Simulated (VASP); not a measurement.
Crystal: Ba2ScCuO4.

```
CELL_PARAMETERS angstrom
4.17696 0.00000 0.00000
0.00000 4.17696 0.00000
0.00000 0.00000 8.07886
ATOMIC_POSITIONS crystal
Ba 0.50000 0.50000 0.76798
Ba 0.50000 0.50000 0.23202
Sc 0.00000 0.00000 0.00000
Cu 0.00000 0.00000 0.50000
O 0.00000 0.50000 0.00000
O 0.50000 0.00000 0.00000
O 0.00000 0.00000 0.72467
O 0.00000 0.00000 0.27533
```

- Program: VASP 6.6.1
- Task: relaxation of cell and atoms
- Functional: LDA
- Potentials or basis: VASP PAW LDA potentials, release 64 (Ba_sv, Sc_sv, Cu_sv_GW, O)
- Cutoff: 820 eV
- k mesh: 3 × 3 × 2
- Occupations: gaussian, width 0.01 eV
- Spin: no spin polarisation

At the start: pressure -7.6 GPa; volume 17.62 Å³/atom.

Task: How do energy, volume and symmetry change on relaxing?

Result: Over 13 steps the energy falls by 32.8 meV/atom and the volume is 16.32 Å³/atom (-7.4 %); space group P4/mmm (No. 123, to 0.1 Å) before and after.

The path:
```
step  energy change (eV)  largest force (eV/Å)  pressure (GPa)  volume (Å³)
   1              0.0000                0.3958           -7.59       140.95
   2             -0.0675                1.3161            7.50       124.60
   3             -0.2493                0.4050           -0.38       131.71
   4             -0.2492                0.4244           -0.19       131.53
   5             -0.2586                0.1534            0.20       130.50
   6             -0.2591                0.1582            0.19       130.70
   7             -0.2613                0.0565           -0.18       130.89
   8             -0.2614                0.0612           -0.35       131.00
   9             -0.2615                0.0590           -0.33       130.97
  10             -0.2617                0.0593            0.14       130.45
  11             -0.2620                0.0092           -0.06       130.67
  12             -0.2620                0.0114           -0.04       130.66
  13             -0.2620                0.0075            0.01       130.56
```

Final structure:
```
CELL_PARAMETERS angstrom
4.08221 0.00000 0.00000
0.00000 4.08221 0.00000
0.00000 0.00000 7.83460
ATOMIC_POSITIONS crystal
Ba 0.50000 0.50000 0.76611
Ba 0.50000 0.50000 0.23389
Sc 0.00000 0.00000 0.00000
Cu 0.00000 0.00000 0.50000
O 0.00000 0.50000 0.00000
O 0.50000 0.00000 0.00000
O 0.00000 0.00000 0.72513
O 0.00000 0.00000 0.27487
```

Caveat: the k points lie up to 0.51 Å⁻¹ apart in the final cell.

Run time: the LDA cell relaxation behind this (8 atoms in its input) took 13 min on one MPI rank of Intel Xeon 6975P-C (Granite Rapids). Launch command: `mpirun -np 1 vasp_std > vasp.out`. The host was shared, so the time is rough.
